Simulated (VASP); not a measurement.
# ZnSeCl in VASP: single point with PBE+D3(BJ)

Aim: the single point of ZnSeCl with PBE+D3(BJ).

All numbers are computed with VASP 6.6.1; they aren't measurements. Logs are shortened: lines on timing, memory, paths and dates and some standing lists are left out, and cuts for length are marked.

**1. The cell of the first run**

The cell holds a slab with vacuum, 3 atoms: a = 4.065 Å, b = 4.065 Å, c = 17.656 Å, α = 90.00°, β = 90.00°, γ = 120.00°.

**2. Single point, PBE+D3(BJ), collinear spin**

Input file INCAR:

```
SYSTEM = ZnSeCl
ALGO = Normal
DIPOL = 0.5 0.5 0.300
EDIFF = 1E-6
ENCUT = 400
GGA = PE
GGA_COMPAT = .False.
IDIPOL = 3
ISIF = 2
ISMEAR = 0
ISPIN = 2
IVDW = 12
LASPH = .True.
LCHARG = .False.
LDIPOL = .True.
LORBIT = 11
LREAL = .False.
LWAVE = .False.
MAGMOM = 0 0 1
NBANDS = 24
NELM = 200
NELMDL = -8
PREC = Accurate
SIGMA = 0.05
```

Input file KPOINTS:

```
k-points
0
Gamma
  9 9 1
  0 0 0
```

Input file POSCAR:

```
ZnSeCl
1.0
    4.0653986750      0.0000000000      0.0000000000
   -2.0326993375      3.5207385290      0.0000000000
    0.0000000000      0.0000000000     17.6562477566
Zn Se Cl
1 1 1
Direct
    0.3333333333      0.6666666667      0.2410618505
    0.6666666667      0.3333333333      0.2265487014
    0.3333333333      0.6666666667      0.4336282466
```

Potentials or basis: VASP PAW PBE potentials, release 64 (Zn, Se, Cl).

Launch:

```sh
$ cat potpaw_PBE.64/Zn/POTCAR potpaw_PBE.64/Se/POTCAR potpaw_PBE.64/Cl/POTCAR > POTCAR
$ mpirun -np 1 vasp_std > vasp.out
```

OUTCAR:

```text
SYSTEM = ZnSeCl
   EDIFF = 1E-6
   ENCUT = 400
   GGA = PE
   ISIF = 2
   ISMEAR = 0
   ISPIN = 2
   IVDW = 12
   LASPH = .True.
   LORBIT = 11
   LREAL = .False.
   NELM = 200
   NELMDL = -8
   PREC = Accurate
 IVDW          = 12

 ion  position               nearest neighbor table
   1  0.333  0.667  0.241-   2 2.36   2 2.36   2 2.36
   2  0.667  0.333  0.227-   1 2.36   1 2.36   1 2.36
   3  0.333  0.667  0.434-

  LATTYP: Found a hexagonal cell.
 ALAT       =     4.0653986750
 C/A-ratio  =     4.3430544377

  Lattice vectors:

 A1 = (   4.0653986750,   0.0000000000,   0.0000000000)
 A2 = (  -2.0326993375,   3.5207385290,   0.0000000000)
 A3 = (   0.0000000000,   0.0000000000,  17.6562477566)

Analysis of symmetry for initial positions (statically):
=====================================================================
 Subroutine PRICEL returns:
 Original cell was already a primitive cell.

 Routine SETGRP: Setting up the symmetry group for a
 hexagonal supercell.

 Subroutine GETGRP returns: Found  6 space group operations
 (whereof  6 operations were pure point group operations)
 out of a pool of 24 trial point group operations.

The static configuration has the point symmetry C_3v.

Analysis of symmetry for dynamics (positions and initial velocities):
=====================================================================
 Subroutine PRICEL returns:
 Original cell was already a primitive cell.

 Routine SETGRP: Setting up the symmetry group for a
 hexagonal supercell.

 Subroutine GETGRP returns: Found  6 space group operations
 (whereof  6 operations were pure point group operations)
 out of a pool of 24 trial point group operations.

The dynamic configuration has the point symmetry C_3v.

Analysis of structural, dynamic, and magnetic symmetry:
=====================================================================
 Subroutine PRICEL returns:
 Original cell was already a primitive cell.

 Routine SETGRP: Setting up the symmetry group for a
 hexagonal supercell.

 Subroutine GETGRP returns: Found  6 space group operations
 (whereof  6 operations were pure point group operations)
 out of a pool of 24 trial point group operations.

The overall configuration has the point symmetry C_3v.

 Subroutine INISYM returns: Found  6 space group operations
 (whereof  6 operations are pure point group operations),
 and found     1 'primitive' translations

----------------------------------------------------------------------------------------

                                     Primitive cell

  volume of cell :     252.7175

  direct lattice vectors                    reciprocal lattice vectors
     4.065398675  0.000000000  0.000000000     0.245978336  0.142015658  0.000000000
    -2.032699337  3.520738529  0.000000000     0.000000000  0.284031317  0.000000000
     0.000000000  0.000000000 17.656247757     0.000000000  0.000000000  0.056637175

  length of vectors
     4.065398675  4.065398675 17.656247757     0.284031317  0.284031317  0.056637175

  position of ions in fractional coordinates (direct lattice)
     0.333333333  0.666666667  0.241061851
     0.666666667  0.333333333  0.226548701
     0.333333333  0.666666667  0.433628247

  ion indices of the primitive-cell ions
   primitive index   ion index
                 1           1
                 2           2
                 3           3

----------------------------------------------------------------------------------------

 KPOINTS: k-points

Automatic generation of k-mesh.
 Grid dimensions read from file:
 generate k-points for:    9    9    1

 Generating k-lattice:

  Cartesian coordinates                     Fractional coordinates (reciprocal lattice)
     0.027330926  0.015779518  0.000000000     0.111111111 -0.000000000  0.000000000
     0.000000000  0.031559035  0.000000000     0.000000000  0.111111111  0.000000000
     0.000000000  0.000000000  0.056637175     0.000000000  0.000000000  1.000000000

  Length of vectors
     0.031559035  0.031559035  0.056637175

  Shift w.r.t. Gamma in fractional coordinates (k-lattice)
     0.000000000  0.000000000  0.000000000

 Subroutine IBZKPT returns following result:
 ===========================================

 Found     12 irreducible k-points:

 Following reciprocal coordinates:
            Coordinates               Weight
  0.000000  0.000000  0.000000      1.000000
  0.111111 -0.000000  0.000000      6.000000
  0.222222 -0.000000  0.000000      6.000000
  0.333333  0.000000  0.000000      6.000000
  0.444444 -0.000000  0.000000      6.000000
  0.111111  0.111111  0.000000      6.000000
  0.222222  0.111111  0.000000     12.000000
  0.333333  0.111111  0.000000     12.000000
  0.444444  0.111111  0.000000      6.000000
  0.222222  0.222222  0.000000      6.000000
  0.333333  0.222222  0.000000     12.000000
  0.333333  0.333333  0.000000      2.000000
   k-points           NKPTS =     12   k-points in BZ     NKDIM =     12   number of bands    NBANDS=     24
   number of dos      NEDOS =    301   number of ions     NIONS =      3
   total plane-waves  NPLWV =  94080
   dimension x,y,z NGX =    28 NGY =   28 NGZ =  120
   dimension x,y,z NGXF=    56 NGYF=   56 NGZF=  240
   ions per type =               1   1   1
   NGX,Y,Z   is equivalent  to a cutoff of  11.45, 11.45, 11.30 a.u.
   NGXF,Y,Z  is equivalent  to a cutoff of  22.90, 22.90, 22.60 a.u.
 SYSTEM =  ZnSeCl
   PREC   = accura    normal or accurate (medium, high low for compatibility)
   ISTART =      0    job   : 0-new  1-cont  2-samecut
   ICHARG =      2    charge: 1-file 2-atom 10-const
   ISPIN  =      2    spin polarized calculation?
   LNONCOLLINEAR =      F non collinear calculations
   LSORBIT =      F    spin-orbit coupling
   LASPH  =      T    aspherical Exc in radial PAW
   ENCUT  =  400.0 eV  29.40 Ry    5.42 a.u.   6.63  6.63 28.79*2*pi/ulx,y,z
   NELM   =    200;   NELMIN=  2; NELMDL= -8     # of ELM steps
   EDIFF  = 0.1E-05   stopping-criterion for ELM
   LREAL  =      F    real-space projection
   EDIFFG = 0.1E-04   stopping-criterion for IOM
   NSW    =      0    number of steps for IOM
   IBRION =     -1    ionic relax: 0-MD 1-quasi-New 2-CG
   NFREE  =      0    steps in history (QN), initial steepest desc. (CG)
   ISIF   =      2    stress and relaxation
   ISYM   =      2    0-nonsym 1-usesym 2-fastsym
   POTIM  = 0.5000    time-step for ionic-motion
   TEBEG  =    0.0;   TEEND  =   0.0 temperature during run
   PSTRESS=    0.0 pullay stress
   NELECT =      25.0000    total number of electrons
   NUPDOWN=      -1.0000    fix difference up-down
   EMIN   =  10.00;   EMAX   =-10.00  energy-range for DOS
   EFERMI =   0.00;   METHOD = LEGACY
   ISMEAR =     0;   SIGMA  =   0.05  broadening in eV -4-tet -1-fermi 0-gaus
   EFERMI_NEDOS =   21; number of points for ismear=-14 and -15
   IALGO  =     38    algorithm
   IMIX   =      4    mixing-type and parameters
     AMIX     =   0.40;   BMIX     =  1.00
     AMIX_MAG =   1.60;   BMIX_MAG =  1.00
  volume/ion in A,a.u.               =      84.24       568.47
  Fermi-wavevector in a.u.,A,eV,Ry     =   0.757140  1.430788  7.799696  0.573262
  Thomas-Fermi vector in A             =   1.855419
   LORBIT       =     11    0 simple, 1 ext, 2 COOP (PROOUT), +10 PAW based schemes
   GGA     = PE    functional components
   LHFCALC =     F    Hartree Fock is set to
   AEXX    =    0.0000 exact exchange contribution
   IVDW    =    12    specifies the selected vdW correction
   LEPSILON=     F    determine dielectric tensor
   LRPA    =     F    only Hartree local field effects (RPA)
 spin polarized calculation
 Gauss-broadening in eV      SIGMA  =   0.05
  energy-cutoff  :      400.00
  volume of cell :      252.72
 maximum number of plane-waves:      4653
 NGX is ok and might be reduce to    28
   NGX = 13   NGY = 13   NGZ = 57

 dipolmoment           0.000000      0.000000     -0.000007 electrons x Angstroem

 number of electron      24.9999993 magnetization       0.9999721

 dipolmoment           0.000000      0.000000      0.177129 electrons x Angstroem

 Free energy of the ion-electron system (eV)
  ---------------------------------------------------
  ext. energy  EPLUGINS =         0.00000000
  ---------------------------------------------------
  free energy    TOTEN  =        -6.35537951 eV

  energy without entropy =       -6.34916161  energy(sigma->0) =       -6.35227056

 E-fermi :  -4.9462     XC(G=0):  -3.3806

 val. band max:       -4.9594550259   @ k =   0.2222   0.2222   0.0000
 cond. band min:      -4.9172747710   @ k =   0.3333   0.1111   0.0000
 fundamental gap:      0.0421802549
 Fermi energy:        -4.9461864155

 spin component 1

 k-point     1 :       0.0000    0.0000    0.0000
  band No.  band energies     occupation
      1     -18.1284      1.00000
      2     -17.3354      1.00000
      3     -11.2873      1.00000
      4     -11.2873      1.00000
      5     -10.8156      1.00000
      6     -10.8156      1.00000
[... 313 lines left out ...]
     23       5.7334      0.00000
     24       5.7484      0.00000
 Fermi energy:        -4.9461864155

 spin component 2

 k-point     1 :       0.0000    0.0000    0.0000
  band No.  band energies     occupation
      1     -17.3223      1.00000
      2     -17.1971      1.00000
      3     -11.2789      1.00000
      4     -11.2789      1.00000
      5     -10.8062      1.00000
      6     -10.8062      1.00000
[... 313 lines left out ...]
     23       5.9497      0.00000
     24       5.9871      0.00000

------------------------ aborting loop because EDIFF is reached ----------------------------------------

 vacuum level on the upper side and lower side of the slab       (xc-potential included)         1.082        -1.082

 Edisp (eV)   -0.40902

 E8    (eV) :    -0.1705

  FORCE on cell =-STRESS in cart. coord.  units (eV):
  Direction    XX          YY          ZZ          XY          YZ          ZX
  --------------------------------------------------------------------------------------
  -------------------------------------------------------------------------------------
  Total      -0.47459    -0.47459    -1.34403     0.00000     0.00000     0.00000
  in kB      -3.00883    -3.00883    -8.52085     0.00000     0.00000     0.00000
  external pressure =       -4.85 kB  Pullay stress =        0.00 kB

 VOLUME and BASIS-vectors are now :
 -----------------------------------------------------------------------------
  energy-cutoff  :      400.00
  volume of cell :      252.72
      direct lattice vectors                 reciprocal lattice vectors
     4.065398675  0.000000000  0.000000000     0.245978336  0.142015658  0.000000000
    -2.032699337  3.520738529  0.000000000     0.000000000  0.284031317  0.000000000
     0.000000000  0.000000000 17.656247757     0.000000000  0.000000000  0.056637175

 POSITION                                       TOTAL-FORCE (eV/Angst)
 -----------------------------------------------------------------------------------
     -0.00000      2.34716      4.25625        -0.000000     -0.000000      0.512208
      2.03270      1.17358      4.00000         0.000000     -0.000000     -0.128890
     -0.00000      2.34716      7.65625         0.000000      0.000000     -0.383318
 -----------------------------------------------------------------------------------
    total drift:                               -0.000005      0.000004     -0.000875

  FREE ENERGIE OF THE ION-ELECTRON SYSTEM (eV)
  ---------------------------------------------------
  free  energy   TOTEN  =        -6.7643970766 eV

  energy  without entropy=       -6.7581791760  energy(sigma->0) =       -6.76128813

 vacuum level on the upper side and lower side of the slab         3.303         1.064

 total charge

# of ion       s       p       d       tot
------------------------------------------
    1        0.553   0.415   9.780  10.749
    2        1.436   2.411   0.027   3.874
    3        1.620   3.302   0.000   4.923
--------------------------------------------------
tot          3.609   6.129   9.807  19.545

 magnetization (x)

# of ion       s       p       d       tot
------------------------------------------
    1       -0.003  -0.003   0.007   0.002
    2        0.003   0.107  -0.000   0.109
    3        0.012   0.597   0.000   0.610
--------------------------------------------------
tot          0.012   0.701   0.007   0.720
```

It took 3.3 min on 1 thread of AMD EPYC 7R43 (Zen 3), shared host; peak memory 0.37 GiB.

What came out:

* Free energy: -6.7644 eV
* Largest force: 0.512 eV/Å
* Band gap on the k mesh: zero (filled and empty bands overlap)
* Net moment: 1.00 μB per cell
* Site moments: Zn +0.00; Se +0.11; Cl +0.61 μB
* Valence electrons inside the program's atomic spheres: Zn 10.75; Se 3.87; Cl 4.92
* Dispersion energy per atom: -0.136 eV

Forces on the atoms (eV/Å):
```
Zn   0.000  0.000  0.512
Se   0.000  0.000 -0.129
Cl   0.000  0.000 -0.383
```

The gap in the log of VASP goes by the Fermi energy; the results here count the filled bands.